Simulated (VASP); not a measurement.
Ga2SbN: single point with PBE+D4

Ga2SbN:

```
CELL_PARAMETERS angstrom
3.57961 0.00000 0.00000
0.00000 3.57961 0.00000
0.00000 0.00000 5.89437
ATOMIC_POSITIONS crystal
N 0.00000 0.00000 0.00000
Ga 0.00000 0.50000 0.83749
Ga 0.50000 0.00000 0.16251
Sb 0.50000 0.50000 0.50000
```

```json
{
 "Program": "VASP 6.6.1",
 "Task": "single point",
 "Functional": "PBE",
 "Dispersion": "D4",
 "Potentials or basis": "VASP PAW PBE potentials, release 64 (N, Ga_d, Sb)",
 "Cutoff": "600 eV",
 "k mesh": "6 × 6 × 4",
 "Occupations": "fermi-dirac, width 0.02 eV",
 "Spin": "no spin polarisation"
}
```

| Property | Result |
| --- | --- |
| Pressure | -0.5 GPa |
| Largest force | 0.019 eV/Å |
| Band gap on the k mesh | zero (bands 18 and 19 overlap by 1.83 eV) |
| Dispersion energy per atom | -0.418 eV |

Forces in eV/Å, atoms in the order of the input:
```
N    0.000  0.000  0.000
Ga   0.000  0.000 -0.019
Ga   0.000  0.000  0.019
Sb   0.000  0.000  0.000
```

Stress tensor (GPa, compression positive):
```
-0.77  0.00  0.00
 0.00 -0.77  0.00
 0.00  0.00 -0.03
```

Levels at points of the mesh, in eV from the Fermi level:
| k point | band 15 | band 16 | band 17 | band 18 | band 19 | band 20 | band 21 | band 22 |
| --- | --- | --- | --- | --- | --- | --- | --- | --- |
| (0.00, 0.00, 0.00) | -4.45 | -2.57 | -1.74 | 0.68 | 0.68 | 2.25 | 3.34 | 4.82 |
| (0.50, 0.00, 0.00) | -4.64 | -4.49 | -3.92 | 0.88 | 1.07 | 1.86 | 2.53 | 5.14 |
| (0.50, 0.50, 0.00) | -4.39 | -3.81 | -3.81 | -2.70 | -0.95 | 0.85 | 0.85 | 1.38 |
| (0.00, 0.00, 0.50) | -4.37 | -4.37 | 0.09 | 0.27 | 0.27 | 1.52 | 3.80 | 4.68 |
| (0.50, 0.00, 0.50) | -3.92 | -2.83 | -2.61 | -1.08 | 1.26 | 1.33 | 3.88 | 4.03 |
| (0.50, 0.50, 0.50) | -4.53 | -4.37 | -4.37 | -4.29 | 2.10 | 2.10 | 2.63 | 3.28 |

Run time: 66 s on 1 thread of Intel Xeon 8481C (shared host), peak memory 0.24 GiB.

Caveat: spin-orbit coupling is left out, which moves the levels of the heavy elements.
